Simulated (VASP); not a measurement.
**Tb2Y2H: single point with PBE**

The system is Tb2Y2H.

```
CELL_PARAMETERS angstrom
-2.05116 2.05116 9.11624
2.05116 -2.05116 9.11624
2.05116 2.05116 -9.11624
ATOMIC_POSITIONS crystal
Tb 0.40984 0.40984 0.00000
Tb 0.59016 0.59016 0.00000
Y 0.75000 0.25000 0.50000
Y 0.25000 0.75000 0.50000
H 0.00000 0.00000 0.00000
```

The cell was generated, and may not be a known phase.

- Program: VASP 6.6.1
- Task: single point
- Functional: PBE
- Potentials or basis: VASP PAW PBE potentials, release 64 (Tb_3, Y_sv, H), 4f in core
- Cutoff: 500 eV
- k mesh: 14 × 14 × 14
- Occupations: gaussian, width 0.1 eV
- Spin: no spin polarisation

* Pressure: 0.0 GPa
* Band gap on the k mesh: zero (an odd number of electrons rules out a gap without spin polarisation)

Stress tensor (GPa, compression positive):
```
-0.03  0.00  0.00
 0.00 -0.03  0.00
 0.00  0.00  0.05
```

Levels at points of the mesh, in eV from the Fermi level:
| k point | band 19 | band 20 | band 21 | band 22 | band 23 | band 24 |
| --- | --- | --- | --- | --- | --- | --- |
| (0.00, 0.00, 0.00) | -0.68 | -0.58 | -0.01 | 0.04 | 0.04 | 0.15 |
| (0.50, 0.00, 0.00) | -0.80 | -0.40 | -0.02 | 1.04 | 1.06 | 1.40 |
| (0.50, 0.50, 0.00) | -0.76 | -0.18 | 0.22 | 0.27 | 0.30 | 0.72 |
| (0.50, 0.50, 0.50) | -0.68 | -0.41 | -0.28 | 0.27 | 0.27 | 0.44 |

It took 52 min on 1 thread of Intel(R) Xeon(R) Platinum 8375C CPU @ 2.90GHz (Ice Lake), on a shared host, peak memory 1.4 GiB.

Caveat: spin-orbit coupling is left out, which moves the levels of the heavy elements; the 4f electrons are frozen in the core, so they carry no moment and show no levels. Spin polarisation is off, so any magnetic state and its effect on volume and gap are missing.
